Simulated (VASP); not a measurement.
# Bi2O (antifluorite type) (Fm-3m) in VASP: notebook, part 2 of 2

VASP 6.6.1. Earlier steps stand in the parts before.

### 4 Single point, PBE

This run uses another cell than the first one, of 21.70 Å³/atom.

Input file INCAR:

```
SYSTEM = Bi2O
PREC = Accurate
ENCUT = 520
EDIFF = 1E-6
ISMEAR = -1
SIGMA = 0.06122561905347299
LREAL = .FALSE.
LASPH = .TRUE.
NELM = 60
ALGO = Normal
ISIF = 2
LWAVE = .FALSE.
LCHARG = .TRUE.
GGA = PE
LELF = .TRUE.
LVHAR = .TRUE.
NBANDS = 25
```

Input file KPOINTS:

```
regular mesh
0
G
  15 15 15
  0 0 0
```

Input file POSCAR:

```
Bi2O
1.0
    0.0000000000      3.1930553921      3.1930553921
    3.1930553921      0.0000000000      3.1930553921
    3.1930553921      3.1930553921      0.0000000000
Bi O
2 1
Direct
    0.2500000000      0.2500000000      0.2500000000
    0.7500000000      0.7500000000      0.7500000000
    0.0000000000      0.0000000000      0.0000000000
```

Potentials or basis: VASP PAW PBE potentials, release 64 (Bi_d, O).

Command:

```sh
cat potpaw_PBE.64/Bi_d/POTCAR potpaw_PBE.64/O/POTCAR > POTCAR
mpirun -np 1 vasp_std > vasp.out
```

OUTCAR:

```text
SYSTEM = Bi2O
   PREC = Accurate
   ENCUT = 520
   EDIFF = 1E-6
   ISMEAR = -1
   LREAL = .FALSE.
   LASPH = .TRUE.
   NELM = 60
   ISIF = 2
   GGA = PE

 ion  position               nearest neighbor table
   1  0.250  0.250  0.250-   3 2.77   3 2.77   3 2.77   3 2.77   2 3.19   2 3.19   2 3.19   2 3.19
                             2 3.19   2 3.19
   2  0.750  0.750  0.750-   3 2.77   3 2.77   3 2.77   3 2.77   1 3.19   1 3.19   1 3.19   1 3.19
                             1 3.19   1 3.19
   3  0.000  0.000  0.000-   2 2.77   2 2.77   2 2.77   1 2.77   2 2.77   1 2.77   1 2.77   1 2.77

  LATTYP: Found a face centered cubic cell.
 ALAT       =     6.3861107842

[... 860 lines left out ...]

 [... further k-points ...]
[... 5 lines left out ...]
  --------------------------------------------------------------------------------------
  -------------------------------------------------------------------------------------
  Total        1.8975984      1.8975984      1.8975984     -0.0000000     -0.0000000      0.0000000
  in kB       46.6944787     46.6944787     46.6944787     -0.0000000     -0.0000000      0.0000000
  external PRESSURE =      46.6944787 kB  Pullay stress =       0.0000000 kB

 VOLUME and BASIS-vectors are now :
 -----------------------------------------------------------------------------
  energy-cutoff  :      520.00
  volume of cell :       65.11
      direct lattice vectors                 reciprocal lattice vectors
     0.000000000  3.193055392  3.193055392    -0.156589830  0.156589830  0.156589830
     3.193055392  0.000000000  3.193055392     0.156589830 -0.156589830  0.156589830
     3.193055392  3.193055392  0.000000000     0.156589830  0.156589830 -0.156589830

 POSITION                                       TOTAL-FORCE (eV/Angst)
 -----------------------------------------------------------------------------------
      1.59653      1.59653      1.59653        -0.000000     -0.000000     -0.000000
      4.78958      4.78958      4.78958         0.000000      0.000000      0.000000
      0.00000      0.00000      0.00000        -0.000000     -0.000000      0.000000
 -----------------------------------------------------------------------------------
    total drift:                                0.000000      0.000000      0.000000

  FREE ENERGIE OF THE ION-ELECTRON SYSTEM (eV)
  ---------------------------------------------------
  free  energy   TOTEN  =       -12.2714784666 eV

  energy  without entropy=      -12.2461308774  energy(sigma->0) =      -12.25880467
```

stdout:

```text
POSCAR found type information on POSCAR BiO
 POSCAR found :  2 types and       3 ions
 scaLAPACK will be used
 LDA part: xc-table for (Slater+PW92), standard interpolation
 POSCAR, INCAR and KPOINTS ok, starting setup
 FFT: planning ... GRIDC
 FFT: planning ... GRID_SOFT
 FFT: planning ... GRID
 WAVECAR not read
 entering main loop
```

Wall time 4.4 min (1 thread of Oxide Virtual Turin-like, shared host); peak memory 0.28 GiB.

Results:

```
Free energy            : -12.2715 eV
Pressure               : 4.7 GPa
Band gap on the k mesh : zero (bands 18 and 19 overlap by 2.00 eV)
```

Caveat: the cell stands under pressure; spin-orbit coupling is left out, which moves the levels of the heavy elements.

### 5 Single point, PBE

This run uses another cell than the first one, of 21.70 Å³/atom.

Input file INCAR:

```
ALGO     = Normal         # electronic algorithm
EDIFF    = 1E-7           # SCF threshold, eV
ENCUT    = 520            # plane-wave cutoff, eV
GGA      = PE             # functional
ISIF     = 2              # what is computed and relaxed
ISMEAR   = -1             # smearing method
LASPH    = T              # aspherical terms in the spheres
LCHARG   = F              # write CHGCAR
LREAL    = F              # projectors in reciprocal space
LWAVE    = F              # write WAVECAR
NBANDS   = 25             # bands
NELM     = 100            # most SCF steps
PREC     = Accurate       # precision mode
SIGMA    = 0.06122561905347299 # smearing width, eV
```

Input file KPOINTS:

```
k-points
0
Gamma
  15 15 15
```

POSCAR is that of step 4.

Command:

```sh
cat potpaw_PBE.64/Bi_d/POTCAR potpaw_PBE.64/O/POTCAR > POTCAR
mpirun -np 1 vasp_std > vasp.out
```

Wall time 5.2 min (1 thread of Oxide Virtual Turin-like, shared host); peak memory 0.28 GiB.

It converged, with:

```yaml
Free_energy: -12.2715 eV
Pressure: 4.7 GPa
Band_gap_on_the_k_mesh: zero (bands 18 and 19 overlap by 2.00 eV)
```

Levels at points of the mesh, in eV from the Fermi level:
```
           k point  band 14  band 15  band 16  band 17  band 18  band 19  band 20  band 21  band 22  band 23
(0.00, 0.00, 0.00)    -3.19    -3.19    -3.19    -1.59    -1.59    -1.59     3.70     3.70     3.70     6.30
```

Caveat: the cell stands under pressure; spin-orbit coupling is left out, which moves the levels of the heavy elements.

### 6 Single point, PBE

This run uses another cell than the first one, of 22.17 Å³/atom.

Input file INCAR:

```
PREC = Accurate
ENCUT = 520
EDIFF = 1E-7
ISMEAR = -1
SIGMA = 0.06122561905347299
LREAL = F
LASPH = T
NELM = 60
ALGO = Normal
ISIF = 2
LWAVE = F
LCHARG = F
GGA = PE
NBANDS = 25
```

Input file KPOINTS:

```
regular mesh
0
Gamma
  15 15 15
```

Input file POSCAR:

```
Bi2O
1.0
    0.0000000000      3.2155424386      3.2155424386
    3.2155424386      0.0000000000      3.2155424386
    3.2155424386      3.2155424386      0.0000000000
Bi O
2 1
Direct
    0.2500000000      0.2500000000      0.2500000000
    0.7500000000      0.7500000000      0.7500000000
    0.0000000000      0.0000000000      0.0000000000
```

Potentials or basis: VASP PAW PBE potentials, release 64 (Bi_d, O).

Command:

```sh
cat potpaw_PBE.64/Bi_d/POTCAR potpaw_PBE.64/O/POTCAR > POTCAR
mpirun -np 1 vasp_std > vasp.out
```

Wall time 4.7 min (1 thread of Oxide Virtual Turin-like, shared host); peak memory 0.28 GiB.

It converged, with:

```yaml
Free_energy: -12.3049 eV
Pressure: 2.9 GPa
Band_gap_on_the_k_mesh: zero (bands 18 and 19 overlap by 1.95 eV)
```

Levels at points of the mesh, in eV from the Fermi level:
```csv
k point,band 16,band 17,band 18,band 19,band 20,band 21
"(0.00, 0.00, 0.00)",-3.10,-1.56,-1.56,-1.56,3.65,3.65
```

Caveat: spin-orbit coupling is left out, which moves the levels of the heavy elements.

### 7 Single point, PBE

This run uses another cell than the first one, of 22.17 Å³/atom.

Input file INCAR:

```
SYSTEM = Bi2O
PREC = Accurate ; ENCUT = 520
EDIFF = 1E-7 ; ISMEAR = -1
SIGMA = 0.06122561905347299 ; LREAL = .False.
LASPH = .True. ; NELM = 60
ALGO = Normal ; ISIF = 2
LWAVE = .False. ; LCHARG = .False.
GGA = PE ; NBANDS = 25
```

Input file KPOINTS:

```
regular mesh
0
Gamma
  15 15 15
  0 0 0
```

POSCAR is that of step 6.

Command:

```sh
cat potpaw_PBE.64/Bi_d/POTCAR potpaw_PBE.64/O/POTCAR > POTCAR
mpirun -np 1 vasp_std > vasp.out
```

It took 3.1 min on 1 thread of Oxide Virtual Turin-like, shared host; peak memory 0.28 GiB.

Results (log left out):

- Free energy: -12.3049 eV
- Pressure: 2.9 GPa
- Band gap on the k mesh: zero (bands 18 and 19 overlap by 1.95 eV)

Levels at points of the mesh, in eV from the Fermi level:
```tsv
k point	band 16	band 17	band 18	band 19	band 20	band 21
(0.00, 0.00, 0.00)	-3.10	-1.56	-1.56	-1.56	3.65	3.65
```

Caveat: spin-orbit coupling is left out, which moves the levels of the heavy elements.

### 8 Overview

```csv
cell,gap on the mesh (eV),pressure (GPa)
"a = 4.700 Å, angles 60.0°, 3 atoms",none,-3.6
"a = 4.516 Å, angles 60.0°, 3 atoms",none,4.7
"a = 4.547 Å, angles 60.0°, 3 atoms",none,2.9
```

Alike in all rows: task single point; level PBE; potentials or basis VASP PAW PBE potentials, release 64 (Bi_d, O); no spin polarisation; k mesh 15 × 15 × 15; cutoff (eV) 520; smearing fermi-dirac 0.0612256 eV.

Caveats: spin-orbit coupling is left out, which moves the levels of the heavy elements; the cell stands under tension (at least some runs); the cell stands under pressure (at least some runs).

Absolute energies hang on the potentials; compare differences alone.
